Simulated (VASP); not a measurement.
## B16H3N17: single point with PBE

B16H3N17, a slab with vacuum:

```xyz
36
Lattice="10.0400 0.0000 0.0000 -5.0200 8.6949 0.0000 0.0000 0.0000 12.0000" Properties=species:S:1:pos:R:3 pbc="T T T"
B    -0.0508   -0.0446    0.7447
B    -1.3065    2.1290    0.7471
B    -2.5611    4.3020    0.7465
B    -3.8156    6.4761    0.7442
B     2.4608   -0.0439    0.7374
B     1.2047    2.1289    0.7466
B    -0.0510    4.3025    0.7486
B    -1.3057    6.4766    0.7461
B     4.9685   -0.0433    0.7420
B     3.7153    2.1277    0.7429
B     2.4593    4.3018    0.7477
B     1.2036    6.4766    0.7477
B     7.4777   -0.0442    0.7433
B     6.2226    2.1282    0.7436
B     4.9690    4.3009    0.7420
B     3.7138    6.4760    0.7454
N     1.2040    0.6797    0.7435
N    -0.0509    2.8534    0.7484
N    -1.3059    5.0271    0.7479
N    -2.5609    7.2007    0.7428
N     3.7138    0.6794    0.7268
N     2.4594    2.8532    0.7470
N     1.2041    5.0271    0.7490
N    -0.0510    7.2011    0.7469
N     6.2242    0.6796    0.7373
N     4.9691    2.8536    0.7344
N     3.7140    5.0270    0.7455
N     2.4590    7.2008    0.7461
N     8.7340    0.6797    0.7455
N     7.4789    2.8533    0.7469
N     6.2241    5.0270    0.7445
N     4.9690    7.2008    0.7443
N    -0.4484   10.0227    4.4083
H     0.2597    9.4080    4.8149
H    -0.3575   10.9174    4.8938
H    -1.3527    9.6380    4.6903
```

```
Program             : VASP 6.6.1
Task                : single point
Functional          : PBE
Potentials or basis : VASP PAW PBE potentials, release 64 (B, N, H)
Cutoff              : 520 eV
k mesh              : 1 × 1 × 1
Occupations         : gaussian, width 0.02 eV
Spin                : no spin polarisation
```

The largest force is 0.073 eV/Å and the band gap on the k mesh is 4.91 eV.

Forces on the atoms (eV/Å):
```
B   -0.003 -0.002 -0.003
B   -0.002  0.000  0.000
B   -0.002 -0.002  0.001
B   -0.004 -0.003 -0.003
B   -0.007 -0.003  0.004
B    0.006  0.004 -0.003
B    0.002  0.001  0.003
B    0.005  0.001 -0.003
B    0.002  0.009 -0.001
B    0.009  0.000  0.000
B    0.003 -0.003  0.000
B   -0.001  0.002 -0.001
B   -0.001  0.001  0.001
B   -0.003  0.001  0.000
B    0.000 -0.004  0.003
B   -0.001 -0.002  0.000
N    0.005 -0.003  0.001
N   -0.002 -0.001  0.000
N   -0.001  0.000  0.000
N    0.001  0.007  0.001
N   -0.003 -0.004 -0.001
N   -0.009  0.002  0.000
N   -0.003 -0.001  0.000
N   -0.002 -0.008  0.001
N    0.001 -0.003 -0.001
N   -0.001  0.002 -0.003
N   -0.001  0.003 -0.001
N    0.001 -0.001  0.000
N    0.002  0.000  0.001
N    0.002  0.000  0.000
N    0.002  0.003  0.000
N    0.001  0.002  0.002
N   -0.014 -0.009  0.071
H    0.003 -0.002 -0.023
H   -0.001  0.005 -0.022
H    0.014  0.008 -0.026
```

Levels at points of the mesh, in eV from the valence-band top:
```csv
k point,band 64,band 65,band 66,band 67,band 68,band 69,band 70,band 71,band 72,band 73
"(0.00, 0.00, 0.00)",-0.46,-0.27,-0.26,-0.26,0.00,4.91,5.42,5.42,5.42,6.01
```

It took 13 min on 1 thread of Intel Xeon 8259CL, on a shared host, peak memory 1 GiB.

Caveat: the k points lie up to 0.72 Å⁻¹ apart; there is no dipole correction, which matters where the two faces differ.
